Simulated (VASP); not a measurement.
# PbS (P6_3/mmc) in VASP: a series of runs

Aim: see how the results for PbS move with the level of theory and the settings. Levels: PBEsol, r2SCAN, PBE, LDA. Tasks: single point.

Program: VASP 6.6.1. These are calculated values, not measurements. Logs are shortened: lines on timing, memory, paths and dates and some standing lists are left out, and cuts for length are marked.

### 1 The cell of the first run

The structure is hexagonal, space group P6_3/mmc (No. 194). Conventional cell: a = 4.997 Å, b = 4.997 Å, c = 5.997 Å, α = 90.00°, β = 90.00°, γ = 120.00°. Pb (site symmetry -6m2) has 5 S at 2.89 to 3.00 Å within 3.8 Å. Within 3.8 Å of S (site symmetry -6m2) lie 5 Pb at 2.89 to 3.00 Å.

### 2 Single point, PBEsol

File INCAR:

```
SYSTEM = PbS
  ALGO = Normal
  EDIFF = 1E-6
  ENCUT = 500
  GGA = PS
  GGA_COMPAT = .False.
  ISIF = 2
  ISMEAR = 0
  LASPH = .True.
  LCHARG = .False.
  LREAL = .False.
  LWAVE = .False.
  NBANDS = 28
  NELM = 120
  PREC = Accurate
  SIGMA = 0.01
```

File KPOINTS:

```
k-points
0
Gamma
  3 3 2
  0 0 0
```

File POSCAR:

```
PbS
1.0
    4.9970879580      0.0000000000      0.0000000000
   -2.4985439790      4.3276051166      0.0000000000
    0.0000000000      0.0000000000      5.9970707097
Pb S
2 2
Direct
    0.3333333333      0.6666666667      0.2500000000
    0.6666666667      0.3333333333      0.7500000000
    0.6666666667      0.3333333333      0.2500000000
    0.3333333333      0.6666666667      0.7500000000
```

Potentials or basis: VASP PAW PBE potentials, release 64 (Pb_d, S).

The run is started by

```sh
$ cat potpaw_PBE.64/Pb_d/POTCAR potpaw_PBE.64/S/POTCAR > POTCAR
$ mpirun -np 1 vasp_std > vasp.out
```

OUTCAR:

```text
SYSTEM = PbS
   EDIFF = 1E-6
   ENCUT = 500
   GGA = PS
   ISIF = 2
   ISMEAR = 0
   LASPH = .True.
   LREAL = .False.
   NELM = 120
   PREC = Accurate

 ion  position               nearest neighbor table
   1  0.333  0.667  0.250-   3 2.89   3 2.89   3 2.89   4 3.00   4 3.00
   2  0.667  0.333  0.750-   4 2.89   4 2.89   4 2.89   3 3.00   3 3.00
   3  0.667  0.333  0.250-   1 2.89   1 2.89   1 2.89   2 3.00   2 3.00
   4  0.333  0.667  0.750-   2 2.89   2 2.89   2 2.89   1 3.00   1 3.00

  LATTYP: Found a hexagonal cell.
 ALAT       =     4.9970879580
 C/A-ratio  =     1.2001130979

  Lattice vectors:

 A1 = (   4.9970879580,   0.0000000000,   0.0000000000)
 A2 = (  -2.4985439790,   4.3276051166,   0.0000000000)
 A3 = (   0.0000000000,   0.0000000000,   5.9970707097)

Analysis of symmetry for initial positions (statically):
=====================================================================
 Subroutine PRICEL returns:
 Original cell was already a primitive cell.

 Routine SETGRP: Setting up the symmetry group for a
 hexagonal supercell.

 Subroutine GETGRP returns: Found 24 space group operations
 (whereof 12 operations were pure point group operations)
 out of a pool of 24 trial point group operations.

The static configuration has the point symmetry D_3d.
 The point group associated with its full space group is D_6h.

Analysis of symmetry for dynamics (positions and initial velocities):
=====================================================================
 Subroutine PRICEL returns:
 Original cell was already a primitive cell.

 Routine SETGRP: Setting up the symmetry group for a
 hexagonal supercell.

 Subroutine GETGRP returns: Found 24 space group operations
 (whereof 12 operations were pure point group operations)
 out of a pool of 24 trial point group operations.

The dynamic configuration has the point symmetry D_3d.
 The point group associated with its full space group is D_6h.

 Subroutine INISYM returns: Found 24 space group operations
 (whereof 12 operations are pure point group operations),
 and found     1 'primitive' translations

----------------------------------------------------------------------------------------

                                     Primitive cell

  volume of cell :     129.6892

  direct lattice vectors                    reciprocal lattice vectors
     4.997087958  0.000000000  0.000000000     0.200116550  0.115537344  0.000000000
    -2.498543979  4.327605117  0.000000000     0.000000000  0.231074688  0.000000000
     0.000000000  0.000000000  5.997070710     0.000000000  0.000000000  0.166748076

  length of vectors
     4.997087958  4.997087958  5.997070710     0.231074688  0.231074688  0.166748076

  position of ions in fractional coordinates (direct lattice)
     0.333333333  0.666666667  0.250000000
     0.666666667  0.333333333  0.750000000
     0.666666667  0.333333333  0.250000000
     0.333333333  0.666666667  0.750000000

  ion indices of the primitive-cell ions
   primitive index   ion index
                 1           1
                 2           2
                 3           3
                 4           4

----------------------------------------------------------------------------------------

 KPOINTS: k-points

Automatic generation of k-mesh.
 Grid dimensions read from file:
 generate k-points for:    3    3    2

 Generating k-lattice:

  Cartesian coordinates                     Fractional coordinates (reciprocal lattice)
     0.066705517  0.038512448  0.000000000     0.333333333  0.000000000  0.000000000
     0.000000000  0.077024896  0.000000000     0.000000000  0.333333333  0.000000000
     0.000000000  0.000000000  0.083374038     0.000000000  0.000000000  0.500000000

  Length of vectors
     0.077024896  0.077024896  0.083374038

  Shift w.r.t. Gamma in fractional coordinates (k-lattice)
     0.000000000  0.000000000  0.000000000

 Subroutine IBZKPT returns following result:
 ===========================================

 Found      6 irreducible k-points:

 Following reciprocal coordinates:
            Coordinates               Weight
  0.000000  0.000000  0.000000      1.000000
  0.333333 -0.000000  0.000000      6.000000
  0.333333  0.333333  0.000000      2.000000
  0.000000  0.000000  0.500000      1.000000
  0.333333 -0.000000  0.500000      6.000000
  0.333333  0.333333  0.500000      2.000000
   k-points           NKPTS =      6   k-points in BZ     NKDIM =      6   number of bands    NBANDS=     28
   number of dos      NEDOS =    301   number of ions     NIONS =      4
   total plane-waves  NPLWV =  62208
   dimension x,y,z NGX =    36 NGY =   36 NGZ =   48
   dimension x,y,z NGXF=    72 NGYF=   72 NGZF=   96
   ions per type =               2   2
   NGX,Y,Z   is equivalent  to a cutoff of  11.98, 11.98, 13.31 a.u.
   NGXF,Y,Z  is equivalent  to a cutoff of  23.95, 23.95, 26.61 a.u.
 SYSTEM =  PbS
   PREC   = accura    normal or accurate (medium, high low for compatibility)
   ISTART =      0    job   : 0-new  1-cont  2-samecut
   ICHARG =      2    charge: 1-file 2-atom 10-const
   ISPIN  =      1    spin polarized calculation?
   LNONCOLLINEAR =      F non collinear calculations
   LSORBIT =      F    spin-orbit coupling
   LASPH  =      T    aspherical Exc in radial PAW
   ENCUT  =  500.0 eV  36.75 Ry    6.06 a.u.   9.11  9.11 10.93*2*pi/ulx,y,z
   NELM   =    120;   NELMIN=  2; NELMDL= -5     # of ELM steps
   EDIFF  = 0.1E-05   stopping-criterion for ELM
   LREAL  =      F    real-space projection
   EDIFFG = 0.1E-04   stopping-criterion for IOM
   NSW    =      0    number of steps for IOM
   IBRION =     -1    ionic relax: 0-MD 1-quasi-New 2-CG
   NFREE  =      0    steps in history (QN), initial steepest desc. (CG)
   ISIF   =      2    stress and relaxation
   ISYM   =      2    0-nonsym 1-usesym 2-fastsym
   POTIM  = 0.5000    time-step for ionic-motion
   TEBEG  =    0.0;   TEEND  =   0.0 temperature during run
   PSTRESS=    0.0 pullay stress
   NELECT =      40.0000    total number of electrons
   NUPDOWN=      -1.0000    fix difference up-down
   EMIN   =  10.00;   EMAX   =-10.00  energy-range for DOS
   EFERMI =   0.00;   METHOD = LEGACY
   ISMEAR =     0;   SIGMA  =   0.01  broadening in eV -4-tet -1-fermi 0-gaus
   EFERMI_NEDOS =   21; number of points for ismear=-14 and -15
   IALGO  =     38    algorithm
   IMIX   =      4    mixing-type and parameters
     AMIX     =   0.40;   BMIX     =  1.00
     AMIX_MAG =   1.60;   BMIX_MAG =  1.00
  volume/ion in A,a.u.               =      32.42       218.80
  Fermi-wavevector in a.u.,A,eV,Ry     =   1.106098  2.090222 16.646082  1.223453
  Thomas-Fermi vector in A             =   2.242594
   LORBIT       =      0    0 simple, 1 ext, 2 COOP (PROOUT), +10 PAW based schemes
   GGA     = PS    functional components
   LHFCALC =     F    Hartree Fock is set to
   AEXX    =    0.0000 exact exchange contribution
   IVDW    =     0    specifies the selected vdW correction
   LEPSILON=     F    determine dielectric tensor
   LRPA    =     F    only Hartree local field effects (RPA)
 non-spin polarized calculation
 Gauss-broadening in eV      SIGMA  =   0.01
  energy-cutoff  :      500.00
  volume of cell :      129.69
 maximum number of plane-waves:      3303
   NGX = 19   NGY = 19   NGZ = 21

 number of electron      40.0000005 magnetization

 Free energy of the ion-electron system (eV)
  ---------------------------------------------------
  ext. energy  EPLUGINS =         0.00000000
  ---------------------------------------------------
  free energy    TOTEN  =       -18.05219010 eV

  energy without entropy =      -18.05219010  energy(sigma->0) =      -18.05219010

 E-fermi :   3.6674     XC(G=0):  -8.6028

 val. band max:        3.6113865780   @ k =   0.3333   0.3333   0.5000
 cond. band min:       4.9097595056   @ k =   0.3333   0.3333   0.5000
 fundamental gap:      1.2983729275
 Fermi energy:         3.6673804286

 k-point     1 :       0.0000    0.0000    0.0000
  band No.  band energies     occupation
      1     -13.1419      2.00000
      2     -13.0391      2.00000
      3     -13.0391      2.00000
      4     -13.0218      2.00000
      5     -13.0195      2.00000
      6     -13.0195      2.00000
[... 20 lines left out ...]
     27       9.1101      0.00000
     28      10.1921      0.00000

 k-point     2 :       0.3333   -0.0000    0.0000
  band No.  band energies     occupation
      1     -13.1283      2.00000
      2     -13.0592      2.00000
      3     -13.0451      2.00000
      4     -13.0354      2.00000
      5     -13.0150      2.00000
      6     -13.0106      2.00000
[... 20 lines left out ...]
     27       9.4328      0.00000
     28      10.3622      0.00000

 k-point     3 :       0.3333    0.3333    0.0000
  band No.  band energies     occupation
      1     -13.0976      2.00000
      2     -13.0976      2.00000
      3     -13.0517      2.00000
      4     -13.0176      2.00000
      5     -13.0176      2.00000
      6     -13.0170      2.00000
[... 20 lines left out ...]
     27       8.7061      0.00000
     28      10.3000      0.00000

 k-point     4 :       0.0000    0.0000    0.5000
  band No.  band energies     occupation
      1     -13.0657      2.00000
      2     -13.0657      2.00000
      3     -13.0403      2.00000
      4     -13.0403      2.00000
      5     -13.0403      2.00000
      6     -13.0403      2.00000
[... 20 lines left out ...]
     27       9.6850      0.00000
     28       9.6850      0.00000

 k-point     5 :       0.3333   -0.0000    0.5000
  band No.  band energies     occupation
      1     -13.0631      2.00000
      2     -13.0631      2.00000
      3     -13.0306      2.00000
      4     -13.0306      2.00000
      5     -13.0297      2.00000
      6     -13.0297      2.00000
[... 20 lines left out ...]
     27      10.8771      0.00000
     28      10.8771      0.00000

 k-point     6 :       0.3333    0.3333    0.5000
  band No.  band energies     occupation
      1     -13.0502      2.00000
      2     -13.0502      2.00000
      3     -13.0414      2.00000
      4     -13.0414      2.00000
      5     -13.0229      2.00000
      6     -13.0229      2.00000
[... 20 lines left out ...]
     27      10.3006      0.00000
     28      10.3006      0.00000

------------------------ aborting loop because EDIFF is reached ----------------------------------------

  FORCE on cell =-STRESS in cart. coord.  units (eV):
  Direction    XX          YY          ZZ          XY          YZ          ZX
  --------------------------------------------------------------------------------------
  -------------------------------------------------------------------------------------
  Total       -1.6889196     -1.6889196      1.7117006     -0.0000000      0.0000000     -0.0000000
  in kB      -20.8648745    -20.8648745     21.1463096     -0.0000000      0.0000000     -0.0000000
  external PRESSURE =      -6.8611465 kB  Pullay stress =       0.0000000 kB

 VOLUME and BASIS-vectors are now :
 -----------------------------------------------------------------------------
  energy-cutoff  :      500.00
  volume of cell :      129.69
      direct lattice vectors                 reciprocal lattice vectors
     4.997087958  0.000000000  0.000000000     0.200116550  0.115537344  0.000000000
    -2.498543979  4.327605117  0.000000000     0.000000000  0.231074688  0.000000000
     0.000000000  0.000000000  5.997070710     0.000000000  0.000000000  0.166748076

 POSITION                                       TOTAL-FORCE (eV/Angst)
 -----------------------------------------------------------------------------------
     -0.00000      2.88507      1.49927         0.000000      0.000000     -0.000000
      2.49854      1.44254      4.49780        -0.000000     -0.000000      0.000000
      2.49854      1.44254      1.49927         0.000000     -0.000000     -0.000000
     -0.00000      2.88507      4.49780        -0.000000      0.000000     -0.000000
 -----------------------------------------------------------------------------------
    total drift:                                0.000000      0.000000     -0.000000

  FREE ENERGIE OF THE ION-ELECTRON SYSTEM (eV)
  ---------------------------------------------------
  free  energy   TOTEN  =       -18.0521900996 eV

  energy  without entropy=      -18.0521900996  energy(sigma->0) =      -18.05219010
```

It took 28 s on 1 thread of Intel Xeon 6975P-C, shared host; peak memory 0.24 GiB.

What came out:

```yaml
Free_energy: -18.0522 eV
Pressure: -0.7 GPa
Band_gap_on_the_k_mesh: 1.30 eV, direct
```

Caveat: the k points lie up to 0.52 Å⁻¹ apart; the PAW data sets were made with another functional, which shifts forces and pressure a little; spin-orbit coupling is left out, which moves the levels of the heavy elements.

### 3 Single point, r2SCAN

POSCAR is that of step 2.

File INCAR.step1:

```
SYSTEM = PbS
PREC = Accurate
ENCUT = 550
ISMEAR = 0
SIGMA = 0.01
LREAL = .False.
LASPH = .True.
NELM = 120
NBANDS = 28
GGA = PE
ALGO = Normal
EDIFF = 1E-5
LWAVE = .True.
LCHARG = .False.
GGA_COMPAT = .False.
```

File INCAR.step2:

```
SYSTEM = PbS
PREC = Accurate
ENCUT = 550
EDIFF = 1E-6
ISMEAR = 0
SIGMA = 0.01
LREAL = .False.
LASPH = .True.
NELM = 120
ALGO = Normal
ISIF = 2
LWAVE = .False.
LCHARG = .True.
METAGGA = R2SCAN
LMIXTAU = .True.
LELF = .True.
LVHAR = .True.
NBANDS = 28
ISTART = 1
GGA_COMPAT = .False.
```

File KPOINTS:

```
Automatic mesh
0
Gamma
  3 3 2
  0 0 0
```

Potentials or basis: VASP PAW PBE potentials, release 64 (Pb_d, S).

The run is started by

```sh
$ cat potpaw_PBE.64/Pb_d/POTCAR potpaw_PBE.64/S/POTCAR > POTCAR
$ cp INCAR.step1 INCAR
$ mpirun -np 1 vasp_std > vasp.out
$ cp INCAR.step2 INCAR
$ mpirun -np 1 vasp_std > vasp.out
```

It took 2.1 min on 1 thread of Intel Xeon 6975P-C, shared host; peak memory 0.29 GiB.

Results (log left out):

```
Free energy            : -130.4151 eV
Pressure               : 0.7 GPa
Band gap on the k mesh : 1.72 eV, direct
```

Stress tensor (GPa, compression positive):
```
-0.71  0.00  0.00
 0.00 -0.71  0.00
 0.00  0.00  3.45
```

Levels at points of the mesh, in eV from the valence-band top:
```tsv
k point	band 17	band 18	band 19	band 20	band 21	band 22	band 23	band 24
(0.00, 0.00, 0.00)	-3.16	-2.00	-2.00	-2.00	2.21	2.21	3.62	3.62
(0.00, 0.00, 0.50)	-2.58	-2.58	-1.37	-1.37	2.52	2.52	2.52	2.52
```

Caveat: the k points lie up to 0.52 Å⁻¹ apart; the PAW data sets were made with another functional, which shifts forces and pressure a little; spin-orbit coupling is left out, which moves the levels of the heavy elements. A k mesh can miss the band edges.

(Continued in part 2 of 3.)
